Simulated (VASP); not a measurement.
# Ti11B24 (a cell with a defect) in VASP: further runs

Ti11B24 (a cell with a defect) is run at these levels: PBEsol; tasks: single point.

All numbers are computed with VASP 6.6.1; they aren't measurements. Logs are shortened: lines on timing, memory, paths and dates and some standing lists are left out, and cuts for length are marked.

### 1 The cell of the first run

The cell holds a defect, 35 atoms: a = 6.064 Å, b = 9.095 Å, c = 6.448 Å, α = 90.00°, β = 90.00°, γ = 120.00°.

### 2 Single point, PBEsol

Contents of INCAR:

```
SYSTEM = Ti11B24
PREC = Accurate ; ENCUT = 420
EDIFF = 1E-6 ; ISMEAR = 1
SIGMA = 0.1 ; LREAL = Auto
LASPH = .True. ; NELM = 120
ALGO = Normal ; ISIF = 2
LWAVE = .False. ; LCHARG = .False.
GGA = PS ; NBANDS = 125
GGA_COMPAT = .False.
```

Contents of KPOINTS:

```
regular mesh
0
Gamma
  3 2 2
  0 0 0
```

Contents of POSCAR:

```
Ti11B24
1.0
    6.0635047200      0.0000000600      0.0000000000
   -4.5476286100      7.8767236400      0.0000000000
    0.0000000000      0.0000000000      6.4483601600
Ti B
11 24
Direct
   -0.0028026000     -0.0014895100      0.0002750900
   -0.0010663400     -0.0003264400      0.5002758700
    0.0033092800      0.3345987700      0.0002737500
    0.0015296400      0.3334145300      0.5002595000
    0.0001856700      0.6665189500      0.0002656700
    0.0001903600      0.6665289600      0.5002701900
    0.5032298700      0.0011447700      0.0002921900
    0.4994859200     -0.0027840000      0.5003005500
    0.4971960200      0.3319097100      0.0002718000
    0.5009702900      0.3358424600      0.5002622700
    0.5002076600      0.6665267900      0.0002616300
    0.1670852300      0.2226658700      0.2498257600
    0.3332643600      0.1105840500      0.2505540800
    0.1670761200      0.2226691000      0.7507485500
    0.3332774600      0.1105997300      0.7499827800
    0.1679866500      0.5560141900      0.2507168900
    0.3345773500      0.4456210200      0.2517696200
    0.1680120400      0.5560136900      0.7498691400
    0.3345461500      0.4455728900      0.7487903000
    0.1660048200      0.8878252600      0.2498880300
    0.3338196700      0.7767709300      0.2507756500
    0.1659883900      0.8878199400      0.7506555500
    0.3338093500      0.7767647700      0.7497522000
    0.6671670500      0.2224767800      0.2506094100
    0.8333709100      0.1103940100      0.2498043400
    0.6671822300      0.2224808400      0.7499920500
    0.8333768500      0.1103977700      0.7507386200
    0.6666288600      0.5563017300      0.2508246000
    0.8344503000      0.4452345700      0.2498510100
    0.6666227400      0.5563003300      0.7497870100
    0.8344665000      0.4452517200      0.7506214100
    0.6659016100      0.8874564400      0.2517730200
    0.8324910800      0.7770682400      0.2506703500
    0.6659057600      0.8874781400      0.7488041900
    0.8324578200      0.7770576500      0.7498449600
```

Potentials or basis: VASP PAW PBE potentials, release 64 (Ti_sv, B).

On the command line:

```console
> cat potpaw_PBE.64/Ti_sv/POTCAR potpaw_PBE.64/B/POTCAR > POTCAR
> mpirun -np 1 vasp_std > vasp.out
```

OUTCAR:

```text
SYSTEM = Ti11B24
   PREC = Accurate
   ENCUT = 420
   EDIFF = 1E-6
   ISMEAR = 1
   LREAL = Auto
   LASPH = .True.
   NELM = 120
   ISIF = 2
   GGA = PS

 ion  position               nearest neighbor table
   1  0.997  0.999  0.000-  25 2.37  27 2.37  33 2.38  35 2.38  34 2.38  32 2.38  22 2.38  20 2.38
                            14 2.39  12 2.39  13 2.39  15 2.39
   2  0.999  1.000  0.500-  32 2.37  34 2.37  27 2.38  25 2.38  35 2.38  33 2.38  15 2.38  13 2.38
                            12 2.39  14 2.39  22 2.39  20 2.39
   3  0.003  0.335  0.000-  14 2.37  12 2.37  18 2.38  16 2.38  19 2.38  17 2.38  29 2.38  31 2.38
                            27 2.39  25 2.39  26 2.39  24 2.39
   4  0.002  0.333  0.500-  17 2.37  19 2.37  12 2.38  14 2.38  16 2.38  18 2.38  24 2.38  26 2.38
                            25 2.39  27 2.39  31 2.39  29 2.39
   5  0.000  0.667  0.000-  29 2.37  31 2.37  22 2.37  20 2.37  33 2.38  35 2.38  18 2.38  16 2.38
                            30 2.38  28 2.38  23 2.38  21 2.38
   6  0.000  0.667  0.500-  31 2.38  22 2.38  20 2.38  29 2.38  28 2.38  30 2.38  23 2.38  35 2.38
                            33 2.38  21 2.38  16 2.38  18 2.38
   7  0.503  0.001  0.000-  25 2.37  27 2.37  26 2.38  24 2.38  13 2.38  15 2.38  34 2.39  32 2.39
                            20 2.39  22 2.39  21 2.39  23 2.39
   8  0.499  0.997  0.500-  34 2.36  32 2.36  23 2.37  21 2.37  22 2.38  20 2.38  27 2.38  25 2.38
                            15 2.39  13 2.39  24 2.40  26 2.40
   9  0.497  0.332  0.000-  14 2.37  12 2.37  15 2.38  13 2.38  26 2.38  24 2.38  19 2.39  17 2.39
[... 49 lines left out ...]
  34  0.666  0.887  0.749-  23 1.74  35 1.74  27 1.76   8 2.36   2 2.37   1 2.38  11 2.38   7 2.39

  35  0.832  0.777  0.750-  30 1.74  34 1.74  22 1.75   1 2.38  11 2.38   6 2.38   2 2.38   5 2.38

  LATTYP: Found a simple monoclinic cell.
 ALAT       =     6.0635047200
 B/A-ratio  =     1.0634707909
 C/A-ratio  =     1.3228756557
 COS(beta)  =    -0.1889822375

  Lattice vectors:

 A1 = (   6.0635047200,   0.0000000600,   0.0000000000)
 A2 = (   0.0000000000,   0.0000000000,   6.4483601600)
 A3 = (  -1.5158761100,  -7.8767237000,   0.0000000000)

Analysis of symmetry for initial positions (statically):
=====================================================================
 Subroutine PRICEL returns:
 Original cell was already a primitive cell.

 Routine SETGRP: Setting up the symmetry group for a
 simple monoclinic supercell.

 Subroutine GETGRP returns: Found  1 space group operations
 (whereof  1 operations were pure point group operations)
 out of a pool of  4 trial point group operations.

The static configuration has the point symmetry C_1 .

Analysis of symmetry for dynamics (positions and initial velocities):
=====================================================================
 Subroutine PRICEL returns:
 Original cell was already a primitive cell.

 Routine SETGRP: Setting up the symmetry group for a
 simple monoclinic supercell.

 Subroutine GETGRP returns: Found  1 space group operations
 (whereof  1 operations were pure point group operations)
 out of a pool of  4 trial point group operations.

The dynamic configuration has the point symmetry C_1 .

 Subroutine INISYM returns: Found  1 space group operations
 (whereof  1 operations are pure point group operations),
 and found     1 'primitive' translations

----------------------------------------------------------------------------------------

                                     Primitive cell

  volume of cell :     307.9772

  direct lattice vectors                    reciprocal lattice vectors
     6.063504720  0.000000060  0.000000000     0.164921121  0.095217255  0.000000000
    -4.547628610  7.876723640  0.000000000    -0.000000001  0.126956339  0.000000000
     0.000000000  0.000000000  6.448360160     0.000000000  0.000000000  0.155078187

  length of vectors
     6.063504720  9.095257076  6.448360160     0.190434508  0.126956339  0.155078187

  position of ions in fractional coordinates (direct lattice)
     0.997197400  0.998510490  0.000275090
     0.998933660  0.999673560  0.500275870
     0.003309280  0.334598770  0.000273750
     0.001529640  0.333414530  0.500259500
     0.000185670  0.666518950  0.000265670
     0.000190360  0.666528960  0.500270190
[... 27 lines left out ...]
     0.665905760  0.887478140  0.748804190
[... 62 lines left out ...]
|                                                                             |
|           W    W    AA    RRRRR   N    N  II  N    N   GGGG   !!!           |
|           W    W   A  A   R    R  NN   N  II  NN   N  G    G  !!!           |
|           W    W  A    A  R    R  N N  N  II  N N  N  G       !!!           |
|           W WW W  AAAAAA  RRRRR   N  N N  II  N  N N  G  GGG   !            |
|           WW  WW  A    A  R   R   N   NN  II  N   NN  G    G                |
[... 35 lines left out ...]
 SYSTEM =  Ti11B24
   PREC   = accura    normal or accurate (medium, high low for compatibility)
   ISTART =      0    job   : 0-new  1-cont  2-samecut
   ICHARG =      2    charge: 1-file 2-atom 10-const
   ISPIN  =      1    spin polarized calculation?
   LNONCOLLINEAR =      F non collinear calculations
   LSORBIT =      F    spin-orbit coupling
   LASPH  =      T    aspherical Exc in radial PAW
   ENCUT  =  420.0 eV  30.87 Ry    5.56 a.u.  10.13 15.20 10.78*2*pi/ulx,y,z
   NELM   =    120;   NELMIN=  2; NELMDL= -5     # of ELM steps
   EDIFF  = 0.1E-05   stopping-criterion for ELM
   LREAL  =      T    real-space projection
   EDIFFG = 0.1E-04   stopping-criterion for IOM
   NSW    =      0    number of steps for IOM
   IBRION =     -1    ionic relax: 0-MD 1-quasi-New 2-CG
   NFREE  =      0    steps in history (QN), initial steepest desc. (CG)
   ISIF   =      2    stress and relaxation
   ISYM   =      2    0-nonsym 1-usesym 2-fastsym
   POTIM  = 0.5000    time-step for ionic-motion
   TEBEG  =    0.0;   TEEND  =   0.0 temperature during run
   PSTRESS=    0.0 pullay stress
   NELECT =     204.0000    total number of electrons
   NUPDOWN=      -1.0000    fix difference up-down
   EMIN   =  10.00;   EMAX   =-10.00  energy-range for DOS
   EFERMI =   0.00;   METHOD = LEGACY
   ISMEAR =     1;   SIGMA  =   0.10  broadening in eV -4-tet -1-fermi 0-gaus
   EFERMI_NEDOS =   21; number of points for ismear=-14 and -15
   IALGO  =     38    algorithm
   IMIX   =      4    mixing-type and parameters
     AMIX     =   0.40;   BMIX     =  1.00
     AMIX_MAG =   1.60;   BMIX_MAG =  1.00
  volume/ion in A,a.u.               =       8.80        59.38
  Fermi-wavevector in a.u.,A,eV,Ry     =   1.427070  2.696772 27.708665  2.036529
  Thomas-Fermi vector in A             =   2.547279
   LORBIT       =      0    0 simple, 1 ext, 2 COOP (PROOUT), +10 PAW based schemes
   GGA     = PS    functional components
   LHFCALC =     F    Hartree Fock is set to
   AEXX    =    0.0000 exact exchange contribution
   IVDW    =     0    specifies the selected vdW correction
   LEPSILON=     F    determine dielectric tensor
   LRPA    =     F    only Hartree local field effects (RPA)
 non-spin polarized calculation
 Methfessel and Paxton  Order N= 1 SIGMA  =   0.10
  energy-cutoff  :      420.00
  volume of cell :      307.98
 maximum number of plane-waves:      6048
 NGX is ok and might be reduce to    42
   NGX = 21   NGY = 31   NGZ = 21

 number of electron     203.9999990 magnetization

 Free energy of the ion-electron system (eV)
  ---------------------------------------------------
  ext. energy  EPLUGINS =         0.00000000
  ---------------------------------------------------
  free energy    TOTEN  =      -294.73316083 eV

  energy without entropy =     -294.73510501  energy(sigma->0) =     -294.73380889

 E-fermi :   8.9688     XC(G=0): -12.5894

 val. band max:        8.8385298428   @ k =   0.0000   0.0000   0.0000
 cond. band min:       8.9691803867   @ k =   0.3333   0.0000   0.0000
 fundamental gap:      0.1306505439
 Fermi energy:         8.9688144213

 k-point     1 :       0.0000    0.0000    0.0000
  band No.  band energies     occupation
      1     -47.6449      2.00000
      2     -47.6091      2.00000
      3     -47.6011      2.00000
      4     -47.5892      2.00000
      5     -47.5886      2.00000
      6     -47.5829      2.00000
[... 925 lines left out ...]
    113      10.7971     -0.00000
    114      10.8355     -0.00000
 [bands above 114 left out]

------------------------ aborting loop because EDIFF is reached ----------------------------------------

  FORCE on cell =-STRESS in cart. coord.  units (eV):
  Direction    XX          YY          ZZ          XY          YZ          ZX
  --------------------------------------------------------------------------------------
  -------------------------------------------------------------------------------------
  Total       -9.9651818     -8.0052957    -16.1326597      0.0727361     -0.0008624     -0.0001295
  in kB      -51.8414562    -41.6456213    -83.9262731      0.3783920     -0.0044867     -0.0006735
  external PRESSURE =     -59.1377835 kB  Pullay stress =       0.0000000 kB

 VOLUME and BASIS-vectors are now :
 -----------------------------------------------------------------------------
  energy-cutoff  :      420.00
  volume of cell :      307.98
      direct lattice vectors                 reciprocal lattice vectors
     6.063504720  0.000000060  0.000000000     0.164921121  0.095217255  0.000000000
    -4.547628610  7.876723640  0.000000000    -0.000000001  0.126956339  0.000000000
     0.000000000  0.000000000  6.448360160     0.000000000  0.000000000  0.155078187

 POSITION                                       TOTAL-FORCE (eV/Angst)
 -----------------------------------------------------------------------------------
      1.50566      7.86499      0.00177        -0.011232     -0.002921     -0.000027
      1.51089      7.87415      3.22596         0.014667      0.033900      0.000034
     -1.50157      2.63554      0.00177         0.007243     -0.001541     -0.000051
     -1.50697      2.62621      3.22585        -0.016265     -0.035692      0.001743
     -3.02995      5.24999      0.00171         0.002776      0.001064      0.000944
     -3.02997      5.25006      3.22592         0.002570     -0.000049     -0.000234
[... 27 lines left out ...]
      0.00180      6.99042      4.82856         0.000262      0.026135      0.035979
      1.51384      6.12067      4.83527         0.026873      0.023603      0.028397
 -----------------------------------------------------------------------------------
    total drift:                               -0.004887      0.000919     -0.000640

  FREE ENERGIE OF THE ION-ELECTRON SYSTEM (eV)
  ---------------------------------------------------
  free  energy   TOTEN  =      -294.7331608252 eV

  energy  without entropy=     -294.7351050074  energy(sigma->0) =     -294.73380889
```

It took 18 min on 1 thread of Oxide Virtual Turin-like, shared host; peak memory 0.39 GiB.

Results:

* Free energy: -294.7332 eV
* Pressure: -5.9 GPa
* Largest force: 0.047 eV/Å
* Band gap on the k mesh: zero (bands 102 and 103 overlap by 0.02 eV)

Forces in eV/Å, atoms in the order of the input:
```
Ti  -0.011 -0.003  0.000
Ti   0.015  0.034  0.000
Ti   0.007 -0.002  0.000
Ti  -0.016 -0.036  0.002
Ti   0.003  0.001  0.001
Ti   0.003  0.000  0.000
Ti   0.012  0.011 -0.002
Ti  -0.020  0.026 -0.003
Ti  -0.009 -0.009  0.000
Ti   0.021 -0.026  0.001
Ti   0.001  0.000  0.001
B   -0.002  0.000  0.003
B    0.000  0.005  0.001
B   -0.001 -0.002 -0.005
B    0.000  0.002  0.001
B   -0.027 -0.023 -0.029
B   -0.001 -0.030 -0.036
B   -0.030 -0.024  0.026
B   -0.002 -0.024  0.037
B   -0.001 -0.006  0.008
B   -0.024  0.020 -0.027
B   -0.001 -0.006 -0.008
B   -0.023  0.021  0.028
B    0.003 -0.004 -0.004
B    0.000  0.003  0.004
B    0.002 -0.003  0.001
B    0.000  0.003 -0.003
B    0.024 -0.020 -0.030
B    0.000  0.007  0.011
B    0.025 -0.022  0.026
B    0.001  0.005 -0.005
B    0.000  0.029 -0.037
B    0.026  0.022 -0.026
B    0.000  0.026  0.036
B    0.027  0.024  0.028
```

Stress tensor (GPa, compression positive):
```
-5.18  0.04  0.00
 0.04 -4.16  0.00
 0.00  0.00 -8.39
```

Levels at points of the mesh, in eV from the Fermi level:
```csv
k point,band 99,band 100,band 101,band 102,band 103,band 104,band 105,band 106
"(0.00, 0.00, 0.00)",-0.69,-0.16,-0.13,-0.13,0.08,0.16,0.26,0.28
"(0.00, 0.50, 0.00)",-1.42,-0.90,-0.36,-0.16,0.09,0.24,0.56,0.70
"(0.00, 0.00, 0.50)",-1.53,-1.18,-0.60,-0.26,0.61,0.77,0.78,0.91
"(0.00, 0.50, 0.50)",-1.48,-0.92,-0.41,-0.39,0.15,0.57,0.93,1.00
```

Caveat: the k points lie up to 0.49 Å⁻¹ apart; the PAW data sets were made with another functional, which shifts forces and pressure a little.

### 3 Single point, PBEsol

Contents of INCAR:

```
PREC = Accurate ; ENCUT = 420
EDIFF = 1E-6 ; ISMEAR = 1
SIGMA = 0.1 ; LREAL = Auto
LASPH = T ; NELM = 120
ALGO = Normal ; ISIF = 2
LWAVE = F ; LCHARG = F
GGA = PS ; NBANDS = 125
GGA_COMPAT = F
```

Contents of KPOINTS:

```
regular mesh
0
Gamma
  3 2 2
```

Contents of POSCAR:

```
Ti11B24
1.0
    6.0635047200      0.0000000600      0.0000000000
   -4.5476286100      7.8767236400      0.0000000000
    0.0000000000      0.0000000000      6.4483601600
Ti B
11 24
Direct
   -0.0035783300     -0.0014718100     -0.0029972300
   -0.0035801100     -0.0014696700      0.5040782000
    0.0041534700      0.3346080000     -0.0028772400
    0.0041524100      0.3346056800      0.5039589600
    0.0002212200      0.6665843500      0.0002973700
    0.0002199300      0.6665832100      0.5007836600
    0.5027107600     -0.0010108700     -0.0021115600
    0.5027158700     -0.0010088900      0.5031927900
    0.4977690900      0.3341155400     -0.0020544100
    0.4977677700      0.3341149800      0.5031363400
    0.4999726300      0.6662944200      0.2505409100
    0.1620701500      0.2133560800      0.2505394800
    0.3378477000      0.1144487800      0.2505411900
    0.1674698000      0.2228050900      0.7505418100
    0.3326281100      0.1101874800      0.7505405600
    0.1269393700      0.5381230000      0.2505410700
    0.3115133400      0.4166266100      0.2505413600
    0.1703491300      0.5571375700      0.7505398400
    0.3348974500      0.4460969600      0.7505403600
    0.1772110400      0.9014319500      0.2505422300
    0.3186030000      0.7933064100      0.2505422300
    0.1656694800      0.8871094600      0.7505388100
    0.3343580000      0.7760825600      0.7505400500
    0.6625357900      0.2184353600      0.2505400200
    0.8382082100      0.1194617100      0.2505388200
    0.6679156800      0.2229585800      0.7505413700
    0.8330571400      0.1103251400      0.7505427100
    0.6820650700      0.5398360200      0.2505406400
    0.8231049000      0.4314944400      0.2505409400
    0.6661470200      0.5570391400      0.7505404300
    0.8348496400      0.4460356300      0.7505401900
    0.6890222400      0.9162224200      0.2505398000
    0.8732322300      0.7952800700      0.2505412500
    0.6655911100      0.8870149800      0.7505414200
    0.8301095600      0.7759758400      0.7505401600
```

Potentials or basis: VASP PAW PBE potentials, release 64 (Ti_sv, B).

On the command line:

```console
> cat potpaw_PBE.64/Ti_sv/POTCAR potpaw_PBE.64/B/POTCAR > POTCAR
> mpirun -np 1 vasp_std > vasp.out
```

It took 18 min on 1 thread of Oxide Virtual Turin-like, shared host; peak memory 0.39 GiB.

The run converged. Its results:

```
Free energy            : -286.2032 eV
Pressure               : 4.9 GPa
Largest force          : 0.151 eV/Å
Band gap on the k mesh : 0.02 eV
```

Forces on the atoms (eV/Å):
```
Ti   0.008  0.023  0.006
Ti   0.008  0.023 -0.006
Ti  -0.011 -0.023  0.003
Ti  -0.011 -0.023 -0.003
Ti   0.000 -0.001 -0.001
Ti   0.000 -0.001  0.001
Ti  -0.010  0.019  0.005
Ti  -0.010  0.019 -0.005
Ti   0.011 -0.021  0.002
Ti   0.011 -0.021 -0.002
Ti   0.009  0.041  0.000
B   -0.006 -0.039  0.000
B   -0.002  0.021  0.000
B   -0.003  0.007  0.000
B    0.002 -0.002  0.000
B    0.098  0.058  0.000
B    0.006  0.119  0.000
B   -0.046 -0.016  0.000
B    0.000 -0.050  0.000
B   -0.007  0.031  0.000
B    0.092 -0.065  0.000
B   -0.001 -0.008  0.000
B   -0.048  0.015  0.000
B    0.001 -0.007  0.000
B    0.008  0.063  0.000
B   -0.001  0.001  0.000
B    0.001 -0.005  0.000
B   -0.095  0.048  0.000
B    0.002 -0.027  0.000
B    0.046 -0.018  0.000
B    0.002  0.005  0.000
B   -0.017 -0.150  0.000
B   -0.087 -0.085  0.000
B    0.000  0.053  0.000
B    0.049  0.018  0.000
```

Stress tensor (GPa, compression positive):
```
 8.48 -0.03  0.00
-0.03 12.52  0.00
 0.00  0.00 -6.21
```

Levels at points of the mesh, in eV from the valence-band top:
| k point | band 99 | band 100 | band 101 | band 102 | band 103 | band 104 | band 105 | band 106 |
| --- | --- | --- | --- | --- | --- | --- | --- | --- |
| (0.00, 0.00, 0.00) | -1.21 | -0.56 | -0.19 | -0.08 | 0.02 | 0.58 | 0.61 | 0.84 |
| (0.00, 0.50, 0.00) | -1.10 | -0.80 | -0.60 | -0.07 | 0.02 | 0.52 | 0.62 | 0.79 |
| (0.00, 0.00, 0.50) | -1.22 | -1.19 | -0.87 | -0.40 | 0.55 | 0.69 | 0.88 | 0.90 |
| (0.00, 0.50, 0.50) | -1.46 | -1.37 | -0.36 | -0.18 | 0.28 | 0.33 | 0.42 | 0.88 |

Caveat: the k points lie up to 0.49 Å⁻¹ apart; the smearing spreads over this small gap; the PAW data sets were made with another functional, which shifts forces and pressure a little.

The gap in the log of VASP goes by the Fermi energy; the results here count the filled bands.